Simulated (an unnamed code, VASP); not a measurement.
**Li2B3 in VASP and in the unnamed code**

```
Li B
1.0
     3.06774    0.00000    0.00000
    -1.53387    2.65674    0.00000
     0.00000    0.00000    7.06843
Li B
2 3
Direct
  0.00000 0.00000 0.31819
  0.00000 0.00000 0.68181
  0.33333 0.66667 0.00000
  0.66667 0.33333 0.00000
  0.00000 0.00000 0.00000
```

Alike in both runs: functional PBE; k mesh 6 × 6 × 3; occupations gaussian, width 0.2 eV; no spin polarisation.

The unnamed code relaxed the structure, and its values are those at the end. VASP's run is a single point on that final structure, the one shown.

```csv
,VASP,unnamed code
version,VASP 6.6.1,unnamed code
potentials or method,"VASP PAW PBE potentials, release 64 (Li_sv, B)","scalar-relativistic, plane waves, PAW"
plane-wave cutoff (eV),750,420
valence electrons in the cell,15,15
```

VASP gave:

| Quantity | Value |
| --- | --- |
| gap on the k mesh at the Fermi level (eV) | none |
| pressure (GPa) | -0.1 |

Problem. Estimate the unnamed code's values.

Solution. gap on the k mesh at the Fermi level (eV): none; pressure (GPa): 0.0.

A gap of «none» marks a metal or a gap that the smearing closes.

The k mesh is coarse, so the values compare programs but aren't converged.

Run times:

|  | VASP | unnamed code |
| --- | --- | --- |
| wall time | not given | 10 s |
| run on | 1 core | 1 thread |
| processor | AMD EPYC 7R13 | Arm Neoverse V1 |
| launch command | `mpirun -np 1 vasp_std > vasp.out` | `dft run input.yaml --threads 1 --pin off --max-ram 2560MiB --backend cpu --events-out ev --progress --plain --runs-dir out` |

Each time is that of a single run on a shared host, so it is rough. The unnamed code's time covers its whole relaxation, of 11 steps. The unnamed code was a development build.
